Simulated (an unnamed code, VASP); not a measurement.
**Ta in VASP and in the unnamed code**

File INCAR:

```
ALGO = Normal
EDIFF = 1E-6
ENCUT = 500
GGA_COMPAT = False
ISIF = 2
ISMEAR = -1
LASPH = True
LCHARG = False
LREAL = False
LWAVE = False
NBANDS = 18
NELM = 120
PREC = Accurate
SIGMA = 0.0816
```

File KPOINTS:

```
k-points
0
Gamma
  8 8 8
```

POSCAR

```
Ta
1.0
    3.3214398361      0.0000000000      0.0000000000
    0.0000000000      3.3214398361      0.0000000000
    0.0000000000      0.0000000000      3.3214398361
Ta
2
Direct
    0.0000000000      0.0000000000      0.0000000000
    0.5000000000      0.5000000000      0.5000000000
```

Input for the unnamed code:

```yaml
crystal:
  lattice:
    - [3.3214398361, 0.0, 0.0]
    - [0.0, 3.3214398361, 0.0]
    - [0.0, 0.0, 3.3214398361]
  atoms:
    - { symbol: Ta, position: [0.0, 0.0, 0.0] }
    - { symbol: Ta, position: [0.5, 0.5, 0.5] }
kpoints:
  mp_grid: { grid: [8, 8, 8] }
scf:
  occupations: { method: fermi_dirac, width: 0.0816 }
hamiltonian:
  xc: lda
  pseudopotentials: { kind: paw }
output:
  forces: true
  stress: true
  eigenvalues: true
  core_levels:
    shells: { Ta: ["4f"] }
    counted_from: fermi_level
    add_spin: always
  write_density: true
  write_potential: true
  elf: true
  volumetric_format: npy
```

Alike in both runs: task single point; functional LDA; k mesh 8 × 8 × 8; occupations fermi-dirac, width 0.0816 eV; no spin polarisation.

|  | VASP | unnamed code |
| --- | --- | --- |
| version | VASP 6.6.1 | unnamed code |
| potentials or method | VASP PAW LDA potentials, release 64 (Ta_pv) | PAW with the unnamed code's default frozen-core files, scalar-relativistic |
| plane-wave cutoff (eV) | 500 | 420 |
| valence electrons in the cell | 22 | 26 |

```csv
,VASP,unnamed code,unnamed code less VASP
pressure (GPa),-11.3,-11.9,-0.64
```

LDA's correlation is that of Perdew and Zunger in VASP and of Perdew and Wang (1992) in the unnamed code. VASP's potentials hold 22 valence electrons a cell and the unnamed code's 26, so a difference there can come from the potentials and not from the codes.

Spin-orbit coupling is off throughout.

Cost of the runs:

|  | VASP | unnamed code |
| --- | --- | --- |
| wall time | not given | 3 s |
| run on | 1 core | 1 thread |
| processor | AMD EPYC 7R13 | Intel Xeon 6975P-C (Granite Rapids) |
| launch command | `mpirun -np 1 vasp_std > vasp.out` | `dft run input.yaml --threads 1 --pin off --max-ram 2560MiB --backend cpu --events-out ev --progress --plain --runs-dir out` |

Each time is that of a single run on a shared host, so it is rough. A time includes anything else that the run computed. The unnamed code was a development build. These times show the scale of the cost.
